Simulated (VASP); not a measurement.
Here is a VASP 6.6.1 calculation.

File INCAR:

```
ALGO = Normal ; EDIFF = 1E-6
ENCUT = 520 ; GGA = RP
ISIF = 2 ; ISMEAR = -1
LASPH = True ; LCHARG = False
LREAL = False ; LWAVE = False
NBANDS = 19 ; NELM = 100
PREC = Accurate ; SIGMA = 0.1
```

File KPOINTS:

```
k-points
0
Gamma
  11 11 14
```

Contents of POSCAR:

```
Fe
1.0
    3.7799861168      0.0000000000      0.0000000000
   -1.8899930584      3.2735640031      0.0000000000
    0.0000000000      0.0000000000      2.3759858885
Fe
3
Direct
    0.0000000000      0.0000000000      0.0000000000
    0.3333333333      0.6666666667      0.5000000000
    0.6666666667      0.3333333333      0.5000000000
```

Potentials or basis: VASP PAW PBE potentials, release 64 (Fe).

Run with:

```console
$ cat potpaw_PBE.64/Fe/POTCAR > POTCAR
$ mpirun -np 1 vasp_std > vasp.out
```

Question: Estimate the band gap on the k mesh.

Answer: Zero (band 12 reaches 8.40 eV, above the bottom of band 13 at 6.78 eV).

Question: Predict the pressure.

Answer: 24.8 GPa.

Stress tensor (GPa, compression positive):
```
25.66  0.00  0.00
 0.00 25.66  0.00
 0.00  0.00 23.04
```

Caveat: the PAW data sets were made with another functional, which shifts forces and pressure a little; the run has no spin polarisation. Spin polarisation is off, so any magnetic state and its effect on volume and gap are missing.

Timing: the RPBE single point behind this (3 atoms in its input) needed 1.7 min on one MPI rank of AMD EPYC 7R43 (Zen 3). The host was shared, so the time is rough.
